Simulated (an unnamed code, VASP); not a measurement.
# One calculation of ZnSe, two programs

The input INCAR:

```
PREC = Accurate
ENCUT = 500
EDIFF = 1E-6
ISMEAR = 0
SIGMA = 0.13605693122994
LREAL = False
LASPH = True
NELM = 120
ALGO = Normal
ISIF = 2
LWAVE = False
LCHARG = False
GGA = PE
IVDW = 12
NBANDS = 16
GGA_COMPAT = False
```

KPOINTS

```
Automatic mesh
0
Gamma
  2 4 2
```

File POSCAR:

```
ZnSe
1.0
    0.0370324890      2.8741730689      2.8407013991
    2.8492031037      0.0285996139      2.8491342742
    2.8349524163      2.8683552566      0.0428503014
Zn Se
1 1
Direct
    0.0000000000      0.0000000000      0.0000000000
    0.7500000000      0.7500000000      0.7500000000
```

Input for the unnamed code:

```yaml
crystal:
  lattice:
    - [0.037032489, 2.8741730689, 2.8407013991]
    - [2.8492031037, 0.0285996139, 2.8491342742]
    - [2.8349524163, 2.8683552566, 0.0428503014]
  atoms:
    - { symbol: Zn, position: [0.0, 0.0, 0.0] }
    - { symbol: Se, position: [0.75, 0.75, 0.75] }
basis:
  ecutwfc: 420
  ecutrho_ratio: 4
kpoints:
  mp_grid: { grid: [2, 4, 2] }
hamiltonian:
  xc: pbe
  dispersion: d3bj
scf:
  occupations: { method: gaussian, width: "0.01 Ry" }
  max_iter: 20
output:
  forces: true
  stress: true
  eigenvalues: true
```

Alike in both runs: task single point; functional PBE; dispersion D3(BJ); k mesh 2 × 4 × 2; no spin polarisation.

|  | VASP | unnamed code |
| --- | --- | --- |
| version | VASP 6.6.1 | unnamed code |
| potentials or method | VASP PAW PBE potentials, release 64 (Zn, Se), cutoff 500 eV | scalar-relativistic, plane waves, PAW |
| occupations | gaussian, width 0.136057 eV | gaussian |
| valence electrons in the cell | 18 | 28 |

The unnamed code gave:

| Quantity | Value |
| --- | --- |
| gap on the k mesh at the Fermi level (eV) | 1.16 |
| least direct gap on the mesh (eV) | 1.16 |
| pressure (GPa) | 2.7 |
| traceless stress, the component that is largest in VASP (GPa) | -3.33 |
| rms of the force components (eV/Å) | 0.160 |

Which values does VASP return?

gap on the k mesh at the Fermi level (eV): 1.16; least direct gap on the mesh (eV): 1.16; pressure (GPa): 2.9; traceless stress, the component that is largest in VASP (GPa): -3.35; rms of the force components (eV/Å): 0.162.

Atom by atom the forces differ by 0.003 eV/Å (rms over components). VASP's potentials hold 18 valence electrons a cell and the unnamed code's 28, so a difference there can come from the potentials and not from the codes.

The k mesh is coarse, so the values compare programs but aren't converged.

Cost of the runs:

|  | unnamed code | VASP |
| --- | --- | --- |
| wall time | 2.2 s | not given |
| run on | 1 thread | 1 core |
| processor | not recorded | AMD EPYC 7R13 |
| launch command | `dft run input.yaml --threads 1 --pin off --max-ram 1331MiB --backend cpu --events-out ev --progress --plain --runs-dir out` | `mpirun -np 1 vasp_std > vasp.out` |

Each time is that of a single run on a host shared with other jobs, which can slow it. A time includes anything else that the run computed. The unnamed code was a development build.
